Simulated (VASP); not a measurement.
# AcAgGe (P-6m2) in VASP: single point with PBEsol

Aim: the single point of AcAgGe with PBEsol.

All numbers are computed with VASP 6.6.1; they aren't measurements. Logs are shortened: lines on timing, memory, paths and dates and some standing lists are left out, and cuts for length are marked.

### 1 The cell of the first run

The structure is hexagonal, space group P-6m2 (No. 187). Conventional cell: a = 4.486 Å, b = 4.486 Å, c = 4.366 Å, α = 90.00°, β = 90.00°, γ = 120.00°. Within 4.5 Å of Ac (site symmetry -6m2) lie 6 Ag at 3.39 Å and 6 Ge at 3.39 Å and 8 Ac at 4.37 to 4.49 Å. Ag (site symmetry -6m2) has 3 Ge at 2.59 Å and 6 Ac at 3.39 Å within 3.4 Å. Ge (site symmetry -6m2) has 3 Ag at 2.59 Å and 6 Ac at 3.39 Å within 3.4 Å.

### 2 Single point, PBEsol

POSCAR

```
AcAgGe
1.0
    4.4858927184      0.0000000000      0.0000000000
   -2.2429463592      3.8848970528      0.0000000000
    0.0000000000      0.0000000000      4.3661929172
Ac Ag Ge
1 1 1
Direct
    0.0000000000      0.0000000000      0.0000000000
    0.6666666667      0.3333333333      0.5000000000
    0.3333333333      0.6666666667      0.5000000000
```

INCAR.step1

```
SYSTEM = AcAgGe
ALGO     = Normal         ! electronic algorithm
EDIFF    = 1E-6           ! SCF threshold, eV
ENCUT    = 520            ! plane-wave cutoff, eV
GGA      = PS             ! functional
ISIF     = 2              ! what is computed and relaxed
ISMEAR   = 0              ! smearing method
LASPH    = .True.         ! aspherical terms in the spheres
LCHARG   = .True.         ! write CHGCAR
LMAXMIX  = 6              ! l up to which the mixer works
LREAL    = .False.        ! projectors in reciprocal space
LWAVE    = .False.        ! write WAVECAR
NBANDS   = 25             ! bands
NELM     = 100            ! most SCF steps
PREC     = Accurate       ! precision mode
SIGMA    = 0.05           ! smearing width, eV
```

KPOINTS.step1

```
k-points
0
Gamma
  8 8 8
  0 0 0
```

INCAR.step2

```
SYSTEM = AcAgGe
ALGO     = Normal         ! electronic algorithm
EDIFF    = 1E-6           ! SCF threshold, eV
ENCUT    = 520            ! plane-wave cutoff, eV
GGA      = PS             ! functional
ICHARG   = 11             ! starting density
ISIF     = 2              ! what is computed and relaxed
ISMEAR   = -5             ! smearing method
LASPH    = .True.         ! aspherical terms in the spheres
LCHARG   = .False.        ! write CHGCAR
LMAXMIX  = 6              ! l up to which the mixer works
LORBIT   = 11             ! projections on sites
LREAL    = .False.        ! projectors in reciprocal space
LWAVE    = .False.        ! write WAVECAR
NBANDS   = 25             ! bands
NEDOS    = 2001           ! points of the DOS
NELM     = 100            ! most SCF steps
PREC     = Accurate       ! precision mode
SIGMA    = 0.05           ! smearing width, eV
```

KPOINTS.step2

```
k-points
0
Gamma
  12 12 12
  0 0 0
```

Potentials or basis: VASP PAW PBE potentials, release 64 (Ac, Ag, Ge_d).

Launch:

```
$ cat potpaw_PBE.64/Ac/POTCAR potpaw_PBE.64/Ag/POTCAR potpaw_PBE.64/Ge_d/POTCAR > POTCAR
$ cp INCAR.step1 INCAR
$ cp KPOINTS.step1 KPOINTS
$ mpirun -np 1 vasp_std > vasp.out
$ cp INCAR.step2 INCAR
$ cp KPOINTS.step2 KPOINTS
$ mpirun -np 1 vasp_std > vasp.out
```

OUTCAR:

```text
SYSTEM = AcAgGe
   EDIFF = 1E-6
   ENCUT = 520
   GGA = PS
   ICHARG = 11
   ISIF = 2
   ISMEAR = -5
   LASPH = .True.
   LORBIT = 11
   LREAL = .False.
   NELM = 100
   PREC = Accurate

 ion  position               nearest neighbor table
   1  0.000  0.000  0.000-   2 3.39   2 3.39   2 3.39   2 3.39   2 3.39   2 3.39
   2  0.667  0.333  0.500-   3 2.59   3 2.59   3 2.59   1 3.39   1 3.39   1 3.39   1 3.39   1 3.39
                             1 3.39
   3  0.333  0.667  0.500-   2 2.59   2 2.59   2 2.59

  LATTYP: Found a hexagonal cell.
 ALAT       =     4.4858927184
 C/A-ratio  =     0.9733163924

  Lattice vectors:

 A1 = (   4.4858927184,   0.0000000000,   0.0000000000)
 A2 = (  -2.2429463592,   3.8848970528,   0.0000000000)
 A3 = (   0.0000000000,   0.0000000000,   4.3661929172)

Analysis of symmetry for initial positions (statically):
=====================================================================
 Subroutine PRICEL returns:
 Original cell was already a primitive cell.

 Routine SETGRP: Setting up the symmetry group for a
 hexagonal supercell.

 Subroutine GETGRP returns: Found 12 space group operations
 (whereof 12 operations were pure point group operations)
 out of a pool of 24 trial point group operations.

The static configuration has the point symmetry D_3h.

Analysis of symmetry for dynamics (positions and initial velocities):
=====================================================================
 Subroutine PRICEL returns:
 Original cell was already a primitive cell.

 Routine SETGRP: Setting up the symmetry group for a
 hexagonal supercell.

 Subroutine GETGRP returns: Found 12 space group operations
 (whereof 12 operations were pure point group operations)
 out of a pool of 24 trial point group operations.

The dynamic configuration has the point symmetry D_3h.

 Subroutine INISYM returns: Found 12 space group operations
 (whereof 12 operations are pure point group operations),
 and found     1 'primitive' translations

----------------------------------------------------------------------------------------

                                     Primitive cell

  volume of cell :      76.0907

  direct lattice vectors                    reciprocal lattice vectors
     4.485892718  0.000000000  0.000000000     0.222921069  0.128703539  0.000000000
    -2.242946359  3.884897053  0.000000000     0.000000000  0.257407078  0.000000000
     0.000000000  0.000000000  4.366192917     0.000000000  0.000000000  0.229032482

  length of vectors
     4.485892718  4.485892718  4.366192917     0.257407078  0.257407078  0.229032482

  position of ions in fractional coordinates (direct lattice)
     0.000000000  0.000000000  0.000000000
     0.666666667  0.333333333  0.500000000
     0.333333333  0.666666667  0.500000000

  ion indices of the primitive-cell ions
   primitive index   ion index
                 1           1
                 2           2
                 3           3

----------------------------------------------------------------------------------------

 KPOINTS: k-points

Automatic generation of k-mesh.
 Grid dimensions read from file:
 generate k-points for:   12   12   12

 Generating k-lattice:

  Cartesian coordinates                     Fractional coordinates (reciprocal lattice)
     0.018576756  0.010725295  0.000000000     0.083333333  0.000000000  0.000000000
     0.000000000  0.021450590  0.000000000     0.000000000  0.083333333  0.000000000
     0.000000000  0.000000000  0.019086040     0.000000000  0.000000000  0.083333333

  Length of vectors
     0.021450590  0.021450590  0.019086040

  Shift w.r.t. Gamma in fractional coordinates (k-lattice)
     0.000000000  0.000000000  0.000000000

 TETIRR: Found   1758 inequivalent tetrahedra from    10368

 Subroutine IBZKPT returns following result:
 ===========================================

 Found    133 irreducible k-points:

 Following reciprocal coordinates:
            Coordinates               Weight
  0.000000  0.000000  0.000000      1.000000
  0.083333  0.000000  0.000000      6.000000
  0.166667 -0.000000  0.000000      6.000000
  0.250000  0.000000  0.000000      6.000000
  0.333333  0.000000  0.000000      6.000000
  0.416667  0.000000  0.000000      6.000000
[... 16 lines left out ...]
  0.250000  0.000000  0.083333     12.000000
  0.333333  0.000000  0.083333     12.000000
 [... further k-points ...]
   k-points           NKPTS =    133   k-points in BZ     NKDIM =    133   number of bands    NBANDS=     25
   number of dos      NEDOS =   2001   number of ions     NIONS =      3
   total plane-waves  NPLWV =  41472
   dimension x,y,z NGX =    36 NGY =   36 NGZ =   32
   dimension x,y,z NGXF=    72 NGYF=   72 NGZF=   64
   ions per type =               1   1   1
   NGX,Y,Z   is equivalent  to a cutoff of  13.34, 13.34, 12.18 a.u.
   NGXF,Y,Z  is equivalent  to a cutoff of  26.68, 26.68, 24.37 a.u.
 SYSTEM =  AcAgGe
   PREC   = accura    normal or accurate (medium, high low for compatibility)
   ISTART =      0    job   : 0-new  1-cont  2-samecut
   ICHARG =     11    charge: 1-file 2-atom 10-const
   ISPIN  =      1    spin polarized calculation?
   LNONCOLLINEAR =      F non collinear calculations
   LSORBIT =      F    spin-orbit coupling
   LASPH  =      T    aspherical Exc in radial PAW
   ENCUT  =  520.0 eV  38.22 Ry    6.18 a.u.   8.34  8.34  8.12*2*pi/ulx,y,z
   NELM   =    100;   NELMIN=  2; NELMDL=  0     # of ELM steps
   EDIFF  = 0.1E-05   stopping-criterion for ELM
   LREAL  =      F    real-space projection
   EDIFFG = 0.1E-04   stopping-criterion for IOM
   NSW    =      0    number of steps for IOM
   IBRION =     -1    ionic relax: 0-MD 1-quasi-New 2-CG
   NFREE  =      0    steps in history (QN), initial steepest desc. (CG)
   ISIF   =      2    stress and relaxation
   ISYM   =      2    0-nonsym 1-usesym 2-fastsym
   POTIM  = 0.5000    time-step for ionic-motion
   TEBEG  =    0.0;   TEEND  =   0.0 temperature during run
   PSTRESS=    0.0 pullay stress
   NELECT =      36.0000    total number of electrons
   NUPDOWN=      -1.0000    fix difference up-down
   EMIN   =  10.00;   EMAX   =-10.00  energy-range for DOS
   EFERMI =   0.00;   METHOD = LEGACY
   ISMEAR =    -5;   SIGMA  =   0.05  broadening in eV -4-tet -1-fermi 0-gaus
   EFERMI_NEDOS =   21; number of points for ismear=-14 and -15
   IALGO  =     38    algorithm
   IMIX   =      4    mixing-type and parameters
     AMIX     =   0.40;   BMIX     =  1.00
     AMIX_MAG =   1.60;   BMIX_MAG =  1.00
  volume/ion in A,a.u.               =      25.36       171.16
  Fermi-wavevector in a.u.,A,eV,Ry     =   1.275651  2.410631 22.140565  1.627286
  Thomas-Fermi vector in A             =   2.408351
   LORBIT       =     11    0 simple, 1 ext, 2 COOP (PROOUT), +10 PAW based schemes
   GGA     = PS    functional components
   LHFCALC =     F    Hartree Fock is set to
   AEXX    =    0.0000 exact exchange contribution
   IVDW    =     0    specifies the selected vdW correction
   LEPSILON=     F    determine dielectric tensor
   LRPA    =     F    only Hartree local field effects (RPA)
 non-spin polarized calculation
 Fermi weights with tetrahedron method with Bloechl corrections
  energy-cutoff  :      520.00
  volume of cell :       76.09
 maximum number of plane-waves:      2111
 NGX is ok and might be reduce to    36

 number of electron      36.0000004 magnetization

 Free energy of the ion-electron system (eV)
  ---------------------------------------------------
  ext. energy  EPLUGINS =         0.00000000
  ---------------------------------------------------
  free energy    TOTEN  =       -14.49758529 eV

  energy without entropy =      -14.49758529  energy(sigma->0) =      -14.49758529

 E-fermi :   6.9506     XC(G=0): -10.8113

 val. band max:        7.0918120517   @ k =   0.0000   0.0000   0.2500
 cond. band min:       6.9214333027   @ k =   0.2500   0.2500   0.4167
 fundamental gap:     -0.1703787491
 Fermi energy:         6.9506023389

 k-point     1 :       0.0000    0.0000    0.0000
  band No.  band energies     occupation
      1     -28.1690      2.00000
      2     -16.7198      2.00000
      3     -16.7198      2.00000
      4     -16.6912      2.00000
      5     -16.6912      2.00000
      6     -16.6864      2.00000
[... 17 lines left out ...]
     24      10.7910      0.00000
     25      11.4637      0.00000

 k-point     2 :       0.0833    0.0000    0.0000
  band No.  band energies     occupation
      1     -28.1680      2.00000
      2     -16.7200      2.00000
      3     -16.7198      2.00000
      4     -16.6912      2.00000
      5     -16.6912      2.00000
      6     -16.6863      2.00000
[... 17 lines left out ...]
     24      10.9523      0.00000
     25      11.7176      0.00000

 k-point     3 :       0.1667   -0.0000    0.0000
  band No.  band energies     occupation
      1     -28.1654      2.00000
      2     -16.7204      2.00000
      3     -16.7198      2.00000
      4     -16.6915      2.00000
      5     -16.6912      2.00000
      6     -16.6860      2.00000
[... 17 lines left out ...]
     24      11.1632      0.00000
     25      11.9308      0.00000

 k-point     4 :       0.2500    0.0000    0.0000
  band No.  band energies     occupation
      1     -28.1618      2.00000
      2     -16.7210      2.00000
      3     -16.7197      2.00000
      4     -16.6918      2.00000
      5     -16.6913      2.00000
      6     -16.6855      2.00000
[... 17 lines left out ...]
     24      10.8092      0.00000
     25      12.0910      0.00000
[... 477 lines left out ...]
 k-point    22 :       0.1667   -0.0000    0.0833
  band No.  band energies     occupation
      1     -28.1646      2.00000
      2     -16.7204      2.00000
      3     -16.7197      2.00000
      4     -16.6915      2.00000
      5     -16.6913      2.00000
      6     -16.6858      2.00000
[... 17 lines left out ...]
     24      11.2081      0.00000
     25      11.6399      0.00000

 k-point    23 :       0.2500    0.0000    0.0833
  band No.  band energies     occupation
      1     -28.1610      2.00000
      2     -16.7210      2.00000
      3     -16.7197      2.00000
      4     -16.6918      2.00000
      5     -16.6914      2.00000
      6     -16.6854      2.00000
[... 17 lines left out ...]
     24      11.1281      0.00000
     25      12.0573      0.00000

 k-point    24 :       0.3333    0.0000    0.0833
  band No.  band energies     occupation
      1     -28.1574      2.00000
      2     -16.7216      2.00000
      3     -16.7197      2.00000
      4     -16.6921      2.00000
      5     -16.6915      2.00000
      6     -16.6849      2.00000
[... 17 lines left out ...]
     24      11.3408      0.00000
     25      12.4509      0.00000

 [... further k-points ...]
[... 5 lines left out ...]
  --------------------------------------------------------------------------------------
  -------------------------------------------------------------------------------------
  Total        0.2166570      0.2166570      0.1978598      0.0000000     -0.0000000      0.0000000
  in kB        4.5619648      4.5619648      4.1661679      0.0000000     -0.0000000      0.0000000
  external PRESSURE =       4.4300325 kB  Pullay stress =       0.0000000 kB

 VOLUME and BASIS-vectors are now :
 -----------------------------------------------------------------------------
  energy-cutoff  :      520.00
  volume of cell :       76.09
      direct lattice vectors                 reciprocal lattice vectors
     4.485892718  0.000000000  0.000000000     0.222921069  0.128703539  0.000000000
    -2.242946359  3.884897053  0.000000000     0.000000000  0.257407078  0.000000000
     0.000000000  0.000000000  4.366192917     0.000000000  0.000000000  0.229032482

 POSITION                                       TOTAL-FORCE (eV/Angst)
 -----------------------------------------------------------------------------------
      0.00000      0.00000      0.00000        -0.000000      0.000000      0.000000
      2.24295      1.29497      2.18310        -0.000000      0.000000      0.000000
     -0.00000      2.58993      2.18310         0.000000      0.000000      0.000000
 -----------------------------------------------------------------------------------
    total drift:                                0.006171     -0.003563      0.000000

  FREE ENERGIE OF THE ION-ELECTRON SYSTEM (eV)
  ---------------------------------------------------
  free  energy   TOTEN  =       -14.4975852880 eV

  energy  without entropy=      -14.4975852880  energy(sigma->0) =      -14.49758529

 total charge

# of ion       s       p       d       f       tot
--------------------------------------------------
    1        2.066   5.605   0.546   0.077   8.293
    2        0.520   0.409   9.069   0.000   9.997
    3        1.123   1.253   9.998   0.000  12.374
--------------------------------------------------
tot          3.710   7.266  19.612   0.077  30.664
```

It took 5.4 min on 1 thread of Intel Xeon Platinum 8259CL at 2.50GHz (Skylake/Cascade Lake), shared host; peak memory 0.45 GiB.

What came out:

| Quantity | Value |
| --- | --- |
| Valence electrons inside the program's atomic spheres | Ac 8.29; Ag 10.00; Ge 12.37 |

Caveat: the PAW data sets were made with another functional, which shifts forces and pressure a little; spin-orbit coupling is left out, which moves the levels of the heavy elements.
